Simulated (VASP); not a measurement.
Input of a VASP 6.6.1 run:

Contents of INCAR:

```
SYSTEM = ZrN
ALGO = Normal
EDIFF = 1E-6
ENCUT = 600
GGA = PE
GGA_COMPAT = .FALSE.
ISIF = 2
ISMEAR = 0
LASPH = .TRUE.
LCHARG = .FALSE.
LREAL = .FALSE.
LWAVE = .FALSE.
NBANDS = 34
NELM = 120
PREC = Accurate
SIGMA = 0.1
```

Contents of KPOINTS:

```
k-points
0
G
  12 12 4
  0 0 0
```

Contents of POSCAR:

```
ZrN
1.0
    3.2489768949      0.0000000000      0.0000000000
   -1.6244884475      2.8136965273      0.0000000000
    0.0000000000      0.0000000000      7.9583355787
N Zr
3 3
Direct
    0.0000000000      0.0000000000      0.0000000000
    0.3333333333      0.6666666667      0.3333333333
    0.6666666667      0.3333333333      0.6666666667
    1.0000000000      1.0000000000      0.5000000000
    0.6666666667      0.3333333333      0.1666666667
    0.3333333333      0.6666666667      0.8333333333
```

Potentials or basis: VASP PAW PBE potentials, release 64 (N, Zr_sv).

Run with:

```console
$ cat potpaw_PBE.64/N/POTCAR potpaw_PBE.64/Zr_sv/POTCAR > POTCAR
$ mpirun -np 1 vasp_std > vasp.out
```

Task: Estimate the band gap on the k mesh.

Result: Zero (an odd number of electrons rules out a gap without spin polarisation).

Task: Predict the pressure.

Result: 0.1 GPa.

Caveat: an odd number of electrons without spin polarisation forces a metal; a magnetic or distorted state may lie lower.

The PBE single point behind this (6 atoms in its input) took 3.9 min (wall time) on one MPI rank of virtual AMD Turin. The host was shared, so the time is rough.
